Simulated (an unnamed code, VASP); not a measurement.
## MgI2: VASP beside the unnamed code

```
CELL_PARAMETERS angstrom
2.02748 1.17056 7.25542
-2.02748 1.17056 7.25542
0.00000 -2.34113 7.25542
ATOMIC_POSITIONS crystal
Mg 0.99999 0.99999 0.99999
I 0.41792 0.41792 0.41792
I 0.24876 0.24876 0.24876
```

Alike in both runs: task single point; functional r2SCAN; k mesh 8 × 8 × 8; no spin polarisation.

|  | VASP | unnamed code |
| --- | --- | --- |
| version | VASP 6.6.1 | unnamed code |
| potentials or method | VASP PAW PBE potentials, release 64 (Mg, I) | plane waves, PAW |
| plane-wave cutoff (eV) | 520 | 500 |
| occupations | gaussian, width 0.01 eV | fixed |
| valence electrons in the cell | 16 | 44 |

The unnamed code gave:

| Property | Result |
| --- | --- |
| gap on the k mesh at the Fermi level (eV) | 3.28 |
| pressure (GPa) | 0.6 |
| rms of the force components (eV/Å) | 0.015 |

Problem. Which values does VASP return?

Solution. gap on the k mesh at the Fermi level (eV): 3.26; pressure (GPa): 0.5; rms of the force components (eV/Å): 0.023.

VASP's potentials were made for PBE, not for r2SCAN. Atom by atom the forces differ by 0.008 eV/Å (rms over components). VASP's potentials hold 16 valence electrons a cell and the unnamed code's 44, so a difference there can come from the potentials and not from the codes.

Neither program's run includes spin-orbit coupling.
